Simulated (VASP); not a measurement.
# BP: single point with r2SCAN

Crystal: BP.

```
CELL_PARAMETERS angstrom
0.00000 4.31085 4.31085
4.31085 0.00000 4.31085
4.31085 4.31085 0.00000
ATOMIC_POSITIONS crystal
B 0.91729 0.03067 0.02231
B 0.02802 0.98983 0.53351
B 0.01055 0.48603 0.99236
B 0.01123 0.50217 0.48755
B 0.43709 0.01960 0.03364
B 0.50304 0.94432 0.53249
B 0.51875 0.48819 0.99531
B 0.47825 0.47189 0.49090
P 0.26050 0.22721 0.29022
P 0.25114 0.25623 0.74786
P 0.24072 0.75994 0.27008
P 0.26703 0.72051 0.74461
P 0.77266 0.28837 0.20885
P 0.76117 0.25625 0.72763
P 0.73545 0.78075 0.24433
P 0.74474 0.73422 0.73569
```

```yaml
Program: VASP 6.6.1
Task: single point
Functional: r2SCAN
Potentials_or_basis: VASP PAW PBE potentials, release 64 (B, P)
Cutoff: 520 eV
k_mesh: 4 × 4 × 4
Occupations: fermi-dirac, width 0.069 eV
Spin: no spin polarisation
```

```yaml
Pressure: 9.4 GPa
Largest_force: 1.181 eV/Å
Band_gap_on_the_k_mesh: zero (bands 32 and 33 overlap by 0.67 eV)
```

Forces on the atoms (eV/Å):
```
B    0.372  0.392  0.942
B   -0.443 -0.573 -0.498
B    0.263 -0.255  0.791
B    0.324 -0.539 -0.550
B   -0.285  0.187  0.104
B    0.292 -0.953 -0.222
B    0.011 -0.233 -0.041
B   -0.101  0.474  0.255
P   -0.087  0.019  0.818
P   -0.413  0.831 -0.305
P   -0.023 -0.162 -0.133
P    0.131  0.444 -1.087
P    0.496 -0.047 -0.555
P    0.030  0.091 -0.173
P   -0.756 -0.389  0.180
P    0.188  0.711  0.473
```

Stress tensor (GPa, compression positive):
```
 3.92  0.07  0.06
 0.07  9.72  1.13
 0.06  1.13 14.57
```

Levels at points of the mesh, in eV from the Fermi level:
```tsv
k point	band 28	band 29	band 30	band 31	band 32	band 33	band 34	band 35	band 36	band 37
(0.00, 0.00, 0.00)	-0.38	-0.29	-0.06	0.11	0.42	0.60	0.83	1.20	1.33	1.57
(0.50, 0.00, 0.00)	-2.62	-1.42	-0.61	-0.53	-0.22	0.00	0.16	0.32	0.67	1.00
(0.00, 0.50, 0.00)	-2.34	-1.15	-0.67	-0.50	-0.40	-0.02	0.08	0.23	0.52	1.07
(0.00, 0.00, 0.50)	-2.18	-1.20	-0.92	-0.42	-0.36	-0.04	0.14	0.21	0.86	0.94
(0.50, 0.50, 0.50)	-2.57	-1.17	-0.66	-0.55	-0.42	-0.07	0.07	0.29	0.70	1.04
(0.50, 0.50, 0.00)	-2.30	-1.40	-0.90	-0.76	-0.50	-0.21	0.31	1.58	2.01	2.25
(0.00, 0.50, 0.50)	-1.88	-1.58	-0.92	-0.82	-0.73	-0.25	0.38	1.63	1.78	2.04
(0.50, 0.00, 0.50)	-2.05	-1.54	-1.15	-0.78	-0.69	-0.24	0.69	1.40	1.99	2.23
```

It took 37 min on 1 thread of Intel Xeon 8259CL, on a shared host, peak memory 0.43 GiB.

Caveat: the cell stands under pressure; the atoms stand as in a frame of molecular dynamics; semilocal functionals underestimate gaps, so a narrow gap can read as zero; the PAW data sets were made with another functional, which shifts forces and pressure a little.
